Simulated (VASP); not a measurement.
Set up this calculation in VASP 6.6.1, as the native input.

```
Task                   : single point
Functional             : PBE
Potentials or basis    : VASP PAW PBE potentials, release 64 (Si, C)
Cutoff                 : 600 eV
k mesh                 : 1 × 1 × 1, shifted
Occupations            : fermi-dirac, width 0.01 eV
Spin                   : no spin polarisation
Dipole correction      : no
Further INCAR settings : LREAL = Auto; ALGO = Normal; EDIFF = 1e-06; NBANDS = 86
```

The structure of SiC lies in POSCAR:

```
SiC
1.0
    6.1879230200      0.0000000589      0.0000000000
   -3.0939615610      5.3588985106      0.0000000000
    0.0000000000      0.0000000000     10.1287833700
Si C
16 16
Direct
    0.3345557756      0.1657349005      0.9375833781
    0.1657349005      0.3345557756      0.4375833781
    0.0009727505     -0.0013524543      0.6875845555
   -0.0013524543      0.0009727505      0.1875845555
    0.3345557756      0.6657349005      0.9375833781
    0.1657349005      0.8345557756      0.4375833781
    0.0009727505      0.4986475457      0.6875845555
   -0.0013524543      0.5009727505      0.1875845555
    0.8345557756      0.1657349005      0.9375833781
    0.6657349005      0.3345557756      0.4375833781
    0.5009727505     -0.0013524543      0.6875845555
    0.4986475457      0.0009727505      0.1875845555
    0.8345557756      0.6657349005      0.9375833781
    0.6657349005      0.8345557756      0.4375833781
    0.5009727505      0.4986475457      0.6875845555
    0.4986475457      0.5009727505      0.1875845555
    0.3351518742      0.1645618385      0.7501244837
    0.1645618385      0.3351518742      0.2501244837
   -0.0001746880      0.0005500030      0.5007065826
    0.0005500030     -0.0001746880      0.0007065827
    0.3351518742      0.6645618385      0.7501244837
    0.1645618385      0.8351518742      0.2501244837
   -0.0001746880      0.5005500030      0.5007065826
    0.0005500030      0.4998253120      0.0007065827
    0.8351518742      0.1645618385      0.7501244837
    0.6645618385      0.3351518742      0.2501244837
    0.4998253120      0.0005500030      0.5007065826
    0.5005500030     -0.0001746880      0.0007065827
    0.8351518742      0.6645618385      0.7501244837
    0.6645618385      0.8351518742      0.2501244837
    0.4998253120      0.5005500030      0.5007065826
    0.5005500030      0.4998253120      0.0007065827
```

The input as run:

INCAR

```
PREC     = Accurate       # precision mode
ENCUT    = 600            # plane-wave cutoff, eV
EDIFF    = 1E-6           # SCF threshold, eV
ISMEAR   = -1             # smearing method
SIGMA    = 0.01           # smearing width, eV
LREAL    = Auto         
LASPH    = True           # aspherical terms in the spheres
NELM     = 120            # most SCF steps
ALGO     = Normal         # electronic algorithm
ISIF     = 2              # what is computed and relaxed
LWAVE    = False          # write WAVECAR
LCHARG   = False          # write CHGCAR
GGA      = PE             # functional
NBANDS   = 86             # bands
GGA_COMPAT= False
```

KPOINTS

```
Automatic mesh
0
Gamma
  1 1 1
  0.25 0.25 0.25
```

Potentials or basis: VASP PAW PBE potentials, release 64 (Si, C).

Command:

```bash
$ cat potpaw_PBE.64/Si/POTCAR potpaw_PBE.64/C/POTCAR > POTCAR
$ mpirun -np 1 vasp_std > vasp.out
```

It gave:

```json
{
  "Pressure": "-1.4 GPa",
  "Largest force": "0.174 eV/Å",
  "Band gap on the k mesh": "4.17 eV"
}
```

Caveat: the k points lie up to 0.59 Å⁻¹ apart; a shifted mesh leaves out Γ, where band edges can lie.

It took 4.7 min on 1 thread of Intel(R) Xeon(R) Processor (Emerald Rapids) (shared host), peak memory 0.49 GiB.
